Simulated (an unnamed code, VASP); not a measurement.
**One calculation of Ca2C, two programs**

File POSCAR:

```
Ca2C
1.0
    0.0000000000      3.1285803957      3.1285803957
    3.1285803957      0.0000000000      3.1285803957
    3.1285803957      3.1285803957      0.0000000000
C Ca
1 2
Direct
    0.0000000000      0.0000000000      0.0000000000
    0.2500000000      0.2500000000      0.2500000000
    0.7500000000      0.7500000000      0.7500000000
```

File INCAR.step1:

```
SYSTEM = Ca2C
ALGO = Normal ; EDIFF = 1E-5
ENCUT = 660 ; GGA = PE
GGA_COMPAT = .FALSE. ; ISMEAR = 0
LASPH = .TRUE. ; LCHARG = .FALSE.
LREAL = .FALSE. ; LWAVE = .TRUE.
NBANDS = 19 ; NELM = 120
PREC = Accurate ; SIGMA = 0.01
```

Contents of INCAR.step2:

```
SYSTEM = Ca2C
ALGO = Normal ; EDIFF = 1E-6
ENCUT = 660 ; GGA_COMPAT = .FALSE.
ISIF = 2 ; ISMEAR = 0
ISTART = 1 ; LASPH = .TRUE.
LCHARG = .FALSE. ; LMIXTAU = .TRUE.
LREAL = .FALSE. ; LWAVE = .FALSE.
METAGGA = R2SCAN ; NBANDS = 19
NELM = 120 ; PREC = Accurate
SIGMA = 0.01
```

The input KPOINTS:

```
k-points
0
G
  6 6 6
  0 0 0
```

Input for the unnamed code:

```yaml
crystal:
  lattice:
    - [0.0, 3.1285803957, 3.1285803957]
    - [3.1285803957, 0.0, 3.1285803957]
    - [3.1285803957, 3.1285803957, 0.0]
  atoms:
    - { symbol: C, position: [0.0, 0.0, 0.0] }
    - { symbol: Ca, position: [0.25, 0.25, 0.25] }
    - { symbol: Ca, position: [0.75, 0.75, 0.75] }
kpoints:
  mp_grid: { grid: [6, 6, 6] }
hamiltonian:
  xc: r2scan
scf:
  occupations: { method: fixed }
  n_extra_bands: 4
  mixing: { ndim: 30 }
  max_iter: 58
output:
  forces: true
  stress: true
  eigenvalues: true
```

Alike in both runs: task single point; functional r2SCAN; k mesh 6 × 6 × 6; no spin polarisation.

```csv
,VASP,unnamed code
version,VASP 6.6.1,unnamed code
potentials or method,"VASP PAW PBE potentials, release 64 (C, Ca_sv)",plane waves
plane-wave cutoff (eV),660,500
occupations,"gaussian, width 0.01 eV",fixed
valence electrons in the cell,24,24
```

The unnamed code gave:

* gap on the k mesh at the Fermi level (eV): 0.41
* pressure (GPa): 0.0

**Question.** Estimate VASP's values.

**Answer.** gap on the k mesh at the Fermi level (eV): 0.40; pressure (GPa): 0.4.

VASP's potentials were made for PBE, not for r2SCAN.

How long it took:

|  | unnamed code | VASP |
| --- | --- | --- |
| wall time | 6.6 s | not given |
| run on | 4 threads | 1 core |
| processor | not recorded | Intel Xeon 8481C |
| launch command | `dft run input.yaml --threads 4 --pin off --max-ram 3686MiB --backend cpu --events-out ev --progress --plain --runs-dir out` | `mpirun -np 1 vasp_std > vasp.out` |

Each time is that of a single run on a shared host, so it is rough. A run may also have computed things that aren't shown. The unnamed code was a development build.
